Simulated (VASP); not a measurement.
# Se (P4/mmm) in VASP: further runs

Se is run at these levels: LDA; tasks: single point.

Everything below comes from runs of VASP 6.6.1. Logs are shortened: lines on timing, memory, paths and dates and some standing lists are left out, and cuts for length are marked.

## 1. The cell of the first run

Symmetry: P4/mmm, No. 123, tetragonal system. Conventional cell: a = 3.155 Å, b = 3.155 Å, c = 2.231 Å, α = 90.00°, β = 90.00°, γ = 90.00°. Se (site symmetry 4/mmm) has 2 Se at 2.23 Å within 2.9 Å.

## 2. Single point, LDA

The input, INCAR:

```
SYSTEM = Se
ALGO = Normal
EDIFF = 1E-6
ENCUT = 520
ISIF = 2
ISMEAR = 0
LASPH = .True.
LCHARG = .False.
LREAL = .False.
LWAVE = .False.
NBANDS = 9
NELM = 60
PREC = Accurate
SIGMA = 0.15
```

The input, KPOINTS:

```
k-points
0
Gamma
  18 18 18
  0 0 0
```

The input, POSCAR:

```
Se
1.0
    3.1549091414      0.0000000000      0.0000000000
    0.0000000000      3.1549091414      0.0000000000
    0.0000000000      0.0000000000      2.2305207630
Se
1
Direct
    0.0000000000      0.0000000000      0.0000000000
```

Potentials or basis: VASP PAW LDA potentials, release 64 (Se).

Started as:

```console
$ cat potpaw_LDA.64/Se/POTCAR > POTCAR
$ mpirun -np 1 vasp_std > vasp.out
```

OUTCAR:

```text
SYSTEM = Se
   EDIFF = 1E-6
   ENCUT = 520
   ISIF = 2
   ISMEAR = 0
   LASPH = .True.
   LREAL = .False.
   NELM = 60
   PREC = Accurate

 ion  position               nearest neighbor table
   1  0.000  0.000  0.000-

  LATTYP: Found a simple tetragonal cell.
 ALAT       =     3.1549091414
 C/A-ratio  =     0.7070000000

  Lattice vectors:

 A1 = (   3.1549091414,   0.0000000000,   0.0000000000)
 A2 = (   0.0000000000,   3.1549091414,   0.0000000000)
 A3 = (   0.0000000000,   0.0000000000,   2.2305207630)

Analysis of symmetry for initial positions (statically):
=====================================================================
 Subroutine PRICEL returns:
 Original cell was already a primitive cell.

 Routine SETGRP: Setting up the symmetry group for a
 simple tetragonal supercell.

 Subroutine GETGRP returns: Found 16 space group operations
 (whereof 16 operations were pure point group operations)
 out of a pool of 16 trial point group operations.

The static configuration has the point symmetry D_4h.

Analysis of symmetry for dynamics (positions and initial velocities):
=====================================================================
 Subroutine PRICEL returns:
 Original cell was already a primitive cell.

 Routine SETGRP: Setting up the symmetry group for a
 simple tetragonal supercell.

 Subroutine GETGRP returns: Found 16 space group operations
 (whereof 16 operations were pure point group operations)
 out of a pool of 16 trial point group operations.

The dynamic configuration has the point symmetry D_4h.

 Subroutine INISYM returns: Found 16 space group operations
 (whereof 16 operations are pure point group operations),
 and found     1 'primitive' translations

----------------------------------------------------------------------------------------

                                     Primitive cell

  volume of cell :      22.2014

  direct lattice vectors                    reciprocal lattice vectors
     3.154909141  0.000000000  0.000000000     0.316966339  0.000000000  0.000000000
     0.000000000  3.154909141  0.000000000     0.000000000  0.316966339  0.000000000
     0.000000000  0.000000000  2.230520763     0.000000000  0.000000000  0.448325798

  length of vectors
     3.154909141  3.154909141  2.230520763     0.316966339  0.316966339  0.448325798

  position of ions in fractional coordinates (direct lattice)
     0.000000000  0.000000000  0.000000000

  ion indices of the primitive-cell ions
   primitive index   ion index
                 1           1

----------------------------------------------------------------------------------------

 KPOINTS: k-points

Automatic generation of k-mesh.
 Grid dimensions read from file:
 generate k-points for:   18   18   18

 Generating k-lattice:

  Cartesian coordinates                     Fractional coordinates (reciprocal lattice)
     0.017609241  0.000000000  0.000000000     0.055555556  0.000000000  0.000000000
     0.000000000  0.017609241  0.000000000     0.000000000  0.055555556  0.000000000
     0.000000000  0.000000000  0.024906989     0.000000000  0.000000000  0.055555556

  Length of vectors
     0.017609241  0.017609241  0.024906989

  Shift w.r.t. Gamma in fractional coordinates (k-lattice)
     0.000000000  0.000000000  0.000000000

 Subroutine IBZKPT returns following result:
 ===========================================

 Found    550 irreducible k-points:

 Following reciprocal coordinates:
            Coordinates               Weight
  0.000000  0.000000  0.000000      1.000000
  0.055556  0.000000  0.000000      4.000000
  0.111111  0.000000  0.000000      4.000000
  0.166667  0.000000  0.000000      4.000000
  0.222222  0.000000  0.000000      4.000000
  0.277778  0.000000  0.000000      4.000000
[... 16 lines left out ...]
  0.277778  0.111111  0.000000      8.000000
  0.333333  0.111111  0.000000      8.000000
 [... further k-points ...]
   k-points           NKPTS =    550   k-points in BZ     NKDIM =    550   number of bands    NBANDS=      9
   number of dos      NEDOS =    301   number of ions     NIONS =      1
   total plane-waves  NPLWV =  10368
   dimension x,y,z NGX =    24 NGY =   24 NGZ =   18
   dimension x,y,z NGXF=    48 NGYF=   48 NGZF=   36
   ions per type =               1
   NGX,Y,Z   is equivalent  to a cutoff of  12.65, 12.65, 13.42 a.u.
   NGXF,Y,Z  is equivalent  to a cutoff of  25.29, 25.29, 26.83 a.u.
 SYSTEM =  Se
   PREC   = accura    normal or accurate (medium, high low for compatibility)
   ISTART =      0    job   : 0-new  1-cont  2-samecut
   ICHARG =      2    charge: 1-file 2-atom 10-const
   ISPIN  =      1    spin polarized calculation?
   LNONCOLLINEAR =      F non collinear calculations
   LSORBIT =      F    spin-orbit coupling
   LASPH  =      T    aspherical Exc in radial PAW
   ENCUT  =  520.0 eV  38.22 Ry    6.18 a.u.   5.87  5.87  4.15*2*pi/ulx,y,z
   NELM   =     60;   NELMIN=  2; NELMDL= -5     # of ELM steps
   EDIFF  = 0.1E-05   stopping-criterion for ELM
   LREAL  =      F    real-space projection
   EDIFFG = 0.1E-04   stopping-criterion for IOM
   NSW    =      0    number of steps for IOM
   IBRION =     -1    ionic relax: 0-MD 1-quasi-New 2-CG
   NFREE  =      0    steps in history (QN), initial steepest desc. (CG)
   ISIF   =      2    stress and relaxation
   ISYM   =      2    0-nonsym 1-usesym 2-fastsym
   POTIM  = 0.5000    time-step for ionic-motion
   TEBEG  =    0.0;   TEEND  =   0.0 temperature during run
   PSTRESS=    0.0 pullay stress
   NELECT =       6.0000    total number of electrons
   NUPDOWN=      -1.0000    fix difference up-down
   EMIN   =  10.00;   EMAX   =-10.00  energy-range for DOS
   EFERMI =   0.00;   METHOD = LEGACY
   ISMEAR =     0;   SIGMA  =   0.15  broadening in eV -4-tet -1-fermi 0-gaus
   EFERMI_NEDOS =   21; number of points for ismear=-14 and -15
   IALGO  =     38    algorithm
   IMIX   =      4    mixing-type and parameters
     AMIX     =   0.40;   BMIX     =  1.00
     AMIX_MAG =   1.60;   BMIX_MAG =  1.00
  volume/ion in A,a.u.               =      22.20       149.82
  Fermi-wavevector in a.u.,A,eV,Ry     =   1.058438  2.000157 15.242472  1.120290
  Thomas-Fermi vector in A             =   2.193747
   LORBIT       =      0    0 simple, 1 ext, 2 COOP (PROOUT), +10 PAW based schemes
   GGA     = CA    functional components
   LHFCALC =     F    Hartree Fock is set to
   AEXX    =    0.0000 exact exchange contribution
   IVDW    =     0    specifies the selected vdW correction
   LEPSILON=     F    determine dielectric tensor
   LRPA    =     F    only Hartree local field effects (RPA)
 non-spin polarized calculation
 Gauss-broadening in eV      SIGMA  =   0.15
  energy-cutoff  :      520.00
  volume of cell :       22.20
 maximum number of plane-waves:       612
 NGX is ok and might be reduce to    24

 number of electron       5.9999998 magnetization

 Free energy of the ion-electron system (eV)
  ---------------------------------------------------
  ext. energy  EPLUGINS =         0.00000000
  ---------------------------------------------------
  free energy    TOTEN  =        -3.51799293 eV

  energy without entropy =       -3.51090254  energy(sigma->0) =       -3.51444773

 E-fermi :   4.4043     XC(G=0): -10.0721

 val. band max:        4.3991030062   @ k =   0.5000   0.3889   0.5000
 cond. band min:       4.4126994608   @ k =   0.1667   0.1667   0.3333
 fundamental gap:      0.0135964545
 Fermi energy:         4.4042833740

 k-point     1 :       0.0000    0.0000    0.0000
  band No.  band energies     occupation
      1     -12.4982      2.00000
      2       2.9389      2.00000
      3       2.9389      2.00000
      4       8.6873      0.00000
      5      10.6065      0.00000
      6      14.6078      0.00000
      7      20.5464      0.00000
      8      21.5323      0.00000
      9      24.1078      0.00000

 k-point     2 :       0.0556    0.0000    0.0000
  band No.  band energies     occupation
      1     -12.4746      2.00000
      2       2.6532      2.00000
      3       2.9587      2.00000
      4       8.9011      0.00000
      5      10.8083      0.00000
      6      14.6236      0.00000
      7      20.4928      0.00000
      8      20.9128      0.00000
      9      23.7545      0.00000

 k-point     3 :       0.1111    0.0000    0.0000
  band No.  band energies     occupation
      1     -12.4052      2.00000
      2       1.9517      2.00000
      3       3.0166      2.00000
      4       9.3220      0.00000
      5      11.4740      0.00000
      6      14.6695      0.00000
      7      19.8165      0.00000
      8      20.2886      0.00000
      9      23.1071      0.00000

 k-point     4 :       0.1667    0.0000    0.0000
  band No.  band energies     occupation
      1     -12.2952      2.00000
      2       1.0810      2.00000
      3       3.1076      2.00000
      4       9.7046      0.00000
      5      12.5856      0.00000
      6      14.7413      0.00000
      7      18.7168      0.00000
      8      19.8532      0.00000
      9      22.6461      0.00000
[... 205 lines left out ...]
 k-point    22 :       0.2222    0.1111    0.0000
  band No.  band energies     occupation
      1     -12.0618      2.00000
      2       0.2922      2.00000
      3       2.2930      2.00000
      4      11.2066      0.00000
      5      14.0008      0.00000
      6      14.8920      0.00000
      7      16.0540      0.00000
      8      20.8233      0.00000
      9      23.3155      0.00000

 k-point    23 :       0.2778    0.1111    0.0000
  band No.  band energies     occupation
      1     -11.9020      2.00000
      2      -0.5169      2.00000
      3       2.4417      2.00000
      4      11.5192      0.00000
      5      14.3383      0.00000
      6      14.9908      0.00000
      7      16.3644      0.00000
      8      20.4763      0.00000
      9      23.0682      0.00000

 k-point    24 :       0.3333    0.1111    0.0000
  band No.  band energies     occupation
      1     -11.7415      2.00000
      2      -1.2050      2.00000
      3       2.5909      2.00000
      4      11.8096      0.00000
      5      13.8175      0.00000
      6      15.0867      0.00000
      7      17.6106      0.00000
      8      20.1467      0.00000
      9      23.1522      0.00000

 [... further k-points ...]

------------------------ aborting loop because EDIFF is reached ----------------------------------------

  FORCE on cell =-STRESS in cart. coord.  units (eV):
  Direction    XX          YY          ZZ          XY          YZ          ZX
  --------------------------------------------------------------------------------------
  -------------------------------------------------------------------------------------
  Total       -0.0832395     -0.0832395      6.3298883      0.0000000      0.0000000      0.0000000
  in kB       -6.0070306     -6.0070306    456.8005755      0.0000000      0.0000000      0.0000000
  external PRESSURE =     148.2621714 kB  Pullay stress =       0.0000000 kB

 VOLUME and BASIS-vectors are now :
 -----------------------------------------------------------------------------
  energy-cutoff  :      520.00
  volume of cell :       22.20
      direct lattice vectors                 reciprocal lattice vectors
     3.154909141  0.000000000  0.000000000     0.316966339  0.000000000  0.000000000
     0.000000000  3.154909141  0.000000000     0.000000000  0.316966339  0.000000000
     0.000000000  0.000000000  2.230520763     0.000000000  0.000000000  0.448325798

 POSITION                                       TOTAL-FORCE (eV/Angst)
 -----------------------------------------------------------------------------------
      0.00000      0.00000      0.00000         0.000000      0.000000      0.000000
 -----------------------------------------------------------------------------------
    total drift:                               -0.000000      0.000000      0.000000

  FREE ENERGIE OF THE ION-ELECTRON SYSTEM (eV)
  ---------------------------------------------------
  free  energy   TOTEN  =        -3.5179929282 eV

  energy  without entropy=       -3.5109025415  energy(sigma->0) =       -3.51444773
```

Wall time 31 s (1 thread of Intel Xeon Platinum 8488C (Sapphire Rapids), shared host); peak memory 0.2 GiB.

What came out:

| Item | Value |
| --- | --- |
| Free energy | -3.5180 eV |
| Pressure | 14.8 GPa |
| Band gap on the k mesh | zero (bands 3 and 4 overlap by 5.11 eV) |

Stress tensor (GPa, compression positive):
```
-0.60  0.00  0.00
 0.00 -0.60  0.00
 0.00  0.00 45.68
```

Levels at points of the mesh, in eV from the Fermi level:
```
           k point  band 1  band 2  band 3  band 4  band 5  band 6  band 7
(0.00, 0.00, 0.00)  -16.90   -1.47   -1.47    4.28    6.20   10.20   16.14
(0.50, 0.00, 0.00)  -15.96   -6.69   -0.72    7.06   10.77   10.78   10.94
(0.50, 0.50, 0.00)  -15.08   -5.53   -5.53    2.75   11.31   16.88   20.39
(0.00, 0.00, 0.50)  -10.32   -8.43    3.25    3.25   10.70   10.70   10.86
(0.50, 0.00, 0.50)   -9.25   -7.73   -1.39    3.88    4.07   11.79   14.22
(0.50, 0.50, 0.50)   -8.20   -7.11   -0.43   -0.43    5.74    5.74    9.24
```

Caveat: the stress differs along the axes, from -1 to 46 GPa.

## 3. Single point, LDA

The input, INCAR:

```
PREC = Accurate
ENCUT = 520
EDIFF = 1E-7
ISMEAR = 0
SIGMA = 0.15
LREAL = False
LASPH = True
NELM = 100
ALGO = Normal
ISIF = 2
LWAVE = False
LCHARG = False
GGA = CA
NBANDS = 9
```

The input, KPOINTS:

```
Automatic mesh
0
Gamma
  18 18 18
```

The input, POSCAR:

```
Se
1.0
    2.5040530450      0.0000000000      0.0000000000
    0.0000000000      2.5040530450      0.0000000000
    0.0000000000      0.0000000000      3.5407310056
Se
1
Direct
    0.0000000000      0.0000000000      0.0000000000
```

Potentials or basis: VASP PAW LDA potentials, release 64 (Se).

Started as:

```console
$ cat potpaw_LDA.64/Se/POTCAR > POTCAR
$ mpirun -np 1 vasp_std > vasp.out
```

Run time: 60 s. Hardware: 1 thread of Intel Xeon Platinum 8488C (Sapphire Rapids), shared host; peak memory 0.2 GiB.

The run converged. Its results:

| Quantity | Value |
| --- | --- |
| Free energy | -3.9072 eV |
| Pressure | 9.2 GPa |
| Band gap on the k mesh | zero (bands 3 and 4 overlap by 6.69 eV) |

Stress tensor (GPa, compression positive):
```
13.91  0.00  0.00
 0.00 13.91  0.00
 0.00  0.00 -0.30
```

Levels at points of the mesh, in eV from the Fermi level:
```csv
k point,band 1,band 2,band 3,band 4,band 5,band 6,band 7
"(0.00, 0.00, 0.00)",-17.11,-3.14,3.46,4.41,4.41,9.56,12.41
"(0.50, 0.00, 0.00)",-13.30,-8.25,-0.14,6.99,8.08,8.46,9.90
"(0.50, 0.50, 0.00)",-9.16,-5.27,-5.27,2.62,2.95,11.86,11.86
"(0.00, 0.00, 0.50)",-16.70,-6.38,4.66,4.66,9.98,12.51,13.04
"(0.50, 0.00, 0.50)",-12.90,-7.83,-2.81,3.20,7.19,15.22,17.38
"(0.50, 0.50, 0.50)",-8.75,-4.95,-4.95,0.40,3.76,7.68,7.68
```

Caveat: the stress differs along the axes, from -0 to 14 GPa.
